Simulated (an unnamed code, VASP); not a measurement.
**Two plane-wave programs on WSe2**

INCAR

```
PREC = Accurate
ENCUT = 500
EDIFF = 1E-7
ISMEAR = 0
SIGMA = 0.02
LREAL = False
LASPH = True
NELM = 120
ALGO = Normal
ISIF = 3
LWAVE = False
LCHARG = False
GGA = PE
IVDW = 12
IBRION = 2
NSW = 70
EDIFFG = -0.02
GGA_COMPAT = False
NELMIN = 4
```

KPOINTS

```
Automatic mesh
0
Gamma
  12 12 2
```

POSCAR

```
WSe2
1.0
    3.3199330000      0.0000000000      0.0000000000
   -1.6599660000      2.8751460000      0.0000000000
    0.0000000000      0.0000000000     13.7371870000
W Se
2 4
Direct
    0.6666670000      0.3333330000      0.7500000000
    0.3333330000      0.6666670000      0.2500000000
    0.3333330000      0.6666670000      0.8710010000
    0.6666670000      0.3333330000      0.3710010000
    0.3333330000      0.6666670000      0.6289990000
    0.6666670000      0.3333330000      0.1289990000
```

Input for the unnamed code:

```yaml
crystal:
  lattice:
    - [3.319933, 0.0, 0.0]
    - [-1.659966, 2.875146, 0.0]
    - [0.0, 0.0, 13.737187]
  atoms:
    - { symbol: W, position: [0.666667, 0.333333, 0.75] }
    - { symbol: W, position: [0.333333, 0.666667, 0.25] }
    - { symbol: Se, position: [0.333333, 0.666667, 0.871001] }
    - { symbol: Se, position: [0.666667, 0.333333, 0.371001] }
    - { symbol: Se, position: [0.333333, 0.666667, 0.628999] }
    - { symbol: Se, position: [0.666667, 0.333333, 0.128999] }
basis:
  ecutwfc: 420
kpoints:
  mp_grid: { grid: [12, 12, 2] }
hamiltonian:
  xc: pbe
  dispersion: d3bj
scf:
  occupations: { method: gaussian, width: 0.02 }
output:
  forces: true
  stress: true
  eigenvalues: true
relax:
  adjacent_minimum: "off"
  f_tol: 0.02
  max_steps: 50
  cell: { stress_tol: 0.1 }
```

Alike in both runs: task relaxation of cell and atoms; functional PBE; dispersion D3(BJ); k mesh 12 × 12 × 2; occupations gaussian, width 0.02 eV; no spin polarisation.

|  | VASP | unnamed code |
| --- | --- | --- |
| version | VASP 6.6.1 | unnamed code |
| potentials or method | VASP PAW PBE potentials, release 64 (W_sv, Se) | scalar-relativistic, plane waves, PAW |
| plane-wave cutoff (eV) | 500 | 420 |
| valence electrons in the cell | 52 | 92 |

VASP gave:

* gap on the k mesh at the Fermi level, each at its own relaxed structure (eV): 0.89
* relaxed volume (Å³/atom): 19.86
* relaxed length of the cell vector where the two differ most in proportion (Å): 3.280

Task: Which values does the unnamed code return?

Result: gap on the k mesh at the Fermi level, each at its own relaxed structure (eV): 0.89; relaxed volume (Å³/atom): 19.84; relaxed length of the cell vector where the two differ most in proportion (Å): 3.279.

VASP's potentials hold 52 valence electrons a cell and the unnamed code's 92, so a difference there can come from the potentials and not from the codes. The unnamed code's warnings: structure snapped to symmetry.

Spin-orbit coupling is off throughout.

Time and hardware:

|  | unnamed code | VASP |
| --- | --- | --- |
| wall time | 81 s | not given |
| run on | 1 thread | 1 core |
| processor | Intel Xeon Platinum 8488C (Sapphire Rapids) | virtual AMD Turin |
| launch command | `dft run input.yaml --threads 1 --pin off --max-ram 2560MiB --backend cpu --events-out ev --progress --plain --runs-dir out` | `mpirun -np 1 vasp_std > vasp.out` |

Each time is that of a single run on a shared host, so it is rough. The unnamed code's time covers its whole relaxation, of 7 steps. The unnamed code was a development build. These times show the scale of the cost.
